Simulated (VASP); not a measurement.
Here is a VASP 6.6.1 calculation.

INCAR

```
SYSTEM = C64O
PREC = Accurate
ENCUT = 520
EDIFF = 1E-6
ISMEAR = -1
SIGMA = 0.05
LREAL = Auto
LASPH = .True.
NELM = 120
ALGO = Normal
ISIF = 2
LWAVE = .False.
LCHARG = .False.
GGA = PS
NBANDS = 169
ISYM = -1
GGA_COMPAT = .False.
```

Contents of KPOINTS:

```
explicit points
1
Reciprocal
  0.25000000   0.25000000   0.25000000 1
```

Contents of POSCAR:

```
C64O
1.0
    7.1076060000      0.0000000000      0.0000000000
    0.0000000000      7.1076060000      0.0000000000
    0.0000000000      0.0000000000      7.1076060000
C O
64 1
Direct
    0.0028880000      0.0027060000      0.0003390000
    0.0038690000      0.0021770000      0.4988410000
    0.9979830000      0.5037690000      0.9944460000
    0.9935210000      0.5077520000      0.4962780000
    0.5021110000      0.9998610000      0.0019870000
    0.5137330000      0.9873780000      0.5040620000
    0.5007550000      0.4998880000      0.9993550000
    0.4985100000      0.4957450000      0.5000880000
    0.1261200000      0.1304670000      0.1277540000
    0.1300850000      0.1184790000      0.6328430000
    0.1222240000      0.6388030000      0.1126710000
    0.1273980000      0.6241070000      0.6225480000
    0.6269270000      0.1263060000      0.1255270000
    0.6318290000      0.1224590000      0.6283330000
    0.6241950000      0.6263690000      0.1242220000
    0.6259010000      0.6234730000      0.6234670000
    0.2509530000      0.2515990000      0.0011280000
    0.2836930000      0.2174920000      0.5336860000
    0.2509710000      0.7552960000      0.9949620000
    0.2512990000      0.7498210000      0.4995550000
    0.7496470000      0.2513910000      0.9975300000
    0.7515680000      0.2499610000      0.5003370000
    0.7509000000      0.7511560000      0.9990600000
    0.7518610000      0.7493930000      0.4983940000
    0.3729260000      0.3784330000      0.1241050000
    0.3873200000      0.3680930000      0.6400280000
    0.3764650000      0.8764890000      0.1256960000
    0.3796250000      0.8706730000      0.6272090000
    0.8676040000      0.3783920000      0.1169530000
    0.8771590000      0.3756010000      0.6227690000
    0.8758730000      0.8790150000      0.1240300000
    0.8784250000      0.8756220000      0.6236830000
    0.2538120000      0.0004160000      0.2546190000
    0.2538730000      0.9960590000      0.7542850000
    0.2402870000      0.5213480000      0.2310120000
    0.2523240000      0.4971640000      0.7501160000
    0.7518230000      0.0010370000      0.2498170000
    0.7549940000      0.9991610000      0.7510210000
    0.7469060000      0.5019110000      0.2477140000
    0.7512120000      0.4995370000      0.7481470000
    0.3954530000      0.1047940000      0.3860210000
    0.3785100000      0.1243560000      0.8793870000
    0.3716340000      0.6257700000      0.3725480000
    0.3763910000      0.6251900000      0.8745220000
    0.8761750000      0.1290970000      0.3739590000
    0.8780980000      0.1266950000      0.8751020000
    0.8720080000      0.6301630000      0.3724740000
    0.8752150000      0.6270760000      0.8713630000
    0.9861300000      0.2582260000      0.2388140000
    0.0036040000      0.2506410000      0.7491280000
    0.9991130000      0.7555590000      0.2466670000
    0.0026580000      0.7506160000      0.7478550000
    0.5022820000      0.2477760000      0.2533480000
    0.5092730000      0.2478770000      0.7585680000
    0.5005930000      0.7497200000      0.2497820000
    0.5023090000      0.7472000000      0.7503740000
    0.0925500000      0.4087560000      0.3426240000
    0.1259180000      0.3762910000      0.8747830000
    0.1267660000      0.8764160000      0.3750380000
    0.1278400000      0.8768230000      0.8744950000
    0.6251880000      0.3745910000      0.3753810000
    0.6286380000      0.3748320000      0.8766420000
    0.6313170000      0.8708860000      0.3753220000
    0.6271890000      0.8750900000      0.8754160000
    0.2352240000      0.3125860000      0.3905530000
```

Potentials or basis: VASP PAW PBE potentials, release 64 (C, O).

Run with:

```sh
$ cat potpaw_PBE.64/C/POTCAR potpaw_PBE.64/O/POTCAR > POTCAR
$ mpirun -np 1 vasp_std > vasp.out
```

Question: Estimate the largest force.

Answer: 0.243 eV/Å.

Question: Predict the band gap on the k mesh.

Answer: 5.13 eV.

Question: Predict the pressure.

Answer: 13.5 GPa.

Stress tensor (GPa, compression positive):
```
 13.57 -10.86   5.36
-10.86  13.36 -10.81
  5.36 -10.81  13.59
```

Caveat: the PAW data sets were made with another functional, which shifts forces and pressure a little.

Cost: the PBEsol single point behind this (65 atoms in its input) took 80 s on one MPI rank of Intel Xeon 6975P-C (Granite Rapids). The host was shared with other jobs, which can slow a run.
